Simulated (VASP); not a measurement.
In12Se11 (a cell with a defect): single point with PBEsol

In12Se11 (a cell with a defect):

```xyz
23
Lattice="-3.9737 6.8826 0.0000 -11.9211 0.0000 0.0000 -1.9868 1.1471 8.1298" Properties=species:S:1:pos:R:3 pbc="T T T"
In   -6.0360    3.3355    2.6814
In   -5.9326    3.5770   -0.1092
In   -9.9761    3.4047    2.6404
In   -9.8450    3.5842   -0.1716
In  -14.0253    3.2363    2.7777
In  -13.8508    3.5382    0.0082
In   -8.0544    6.5837    2.7454
In   -7.8206    6.9883   -0.0691
In  -12.0409    6.7581    2.8320
In  -11.9321    6.9749    0.0732
In  -15.9282    6.8402    2.7844
In  -15.8378    7.0163    0.0062
Se   -3.8715    2.4334    6.7715
Se   -2.1188    0.9274    4.0756
Se   -7.9196    2.3516    6.9037
Se   -6.0229    1.0537    4.0392
Se  -11.8435    2.3948    6.7926
Se   -9.9639    1.1789    4.1083
Se   -5.8683    5.8665    6.8229
Se   -4.0785    4.5026    4.0300
Se   -9.8347    5.8836    6.6808
Se  -13.8639    5.8953    6.8024
Se  -11.9578    4.4110    4.0465
```

* Program: VASP 6.6.1
* Task: single point
* Functional: PBEsol
* Potentials or basis: VASP PAW PBE potentials, release 64 (In_d, Se)
* Cutoff: 400 eV
* k mesh: 1 × 1 × 1, shifted
* Occupations: gaussian, width 0.01 eV
* Spin: collinear spin
* Starting moments: [0.03, 0.01, 0.03, 0.01, 0.0, 0.0, 0.06, 0.04, 0.0, 0.0, 0.0, 0.0, 0.04, 0.01, 0.07, 0.0, 0.02, 0.01, 0.01, 0.0, 0.03, 0.02, 0.0] μB
* Fixed moment: 1 μB

The largest force is 0.033 eV/Å, the net moment is 1.00 μB per cell and the site moments are In +0.04, +0.01, +0.05, +0.02, +0.00, +0.09, +0.06 (each value once); Se +0.04, +0.01, +0.06, -0.00, +0.02, +0.00, +0.03 (each value once) μB. The valence electrons inside the program's atomic spheres are In 11.33, 11.41, 11.40, 11.38, 11.31, 11.39, 11.42 (each value once); Se 3.80, 3.79, 3.81, 3.78 (each value once).

Forces in eV/Å, atoms in the order of the input:
```
In   0.003 -0.009 -0.002
In  -0.018  0.006  0.017
In   0.006 -0.008 -0.009
In   0.000 -0.014  0.030
In   0.006  0.010 -0.016
In   0.006 -0.002  0.013
In  -0.003  0.000  0.015
In   0.009  0.008 -0.010
In   0.010 -0.006 -0.021
In  -0.004  0.011  0.018
In   0.006 -0.008 -0.023
In  -0.003  0.003  0.021
Se   0.008 -0.009 -0.018
Se  -0.024  0.000  0.009
Se   0.008 -0.003 -0.021
Se   0.001  0.012  0.019
Se  -0.002  0.001 -0.015
Se   0.000  0.007  0.006
Se   0.013  0.001 -0.013
Se  -0.015  0.000  0.018
Se   0.010 -0.002 -0.007
Se  -0.010  0.004 -0.024
Se  -0.009 -0.002  0.013
```

Run time: 6.6 min on 1 thread of Oxide Virtual Turin-like Processor, with other jobs on the host, peak memory 0.69 GiB.

Caveat: the k points lie up to 0.83 Å⁻¹ apart, too coarse for converged energies, forces and pressures; the cell carries a net charge on a neutralising background, which shifts energy and pressure; the PAW data sets were made with another functional, which shifts forces and pressure a little; the total moment is fixed, so each spin has its own Fermi level and the state may be an excited one.
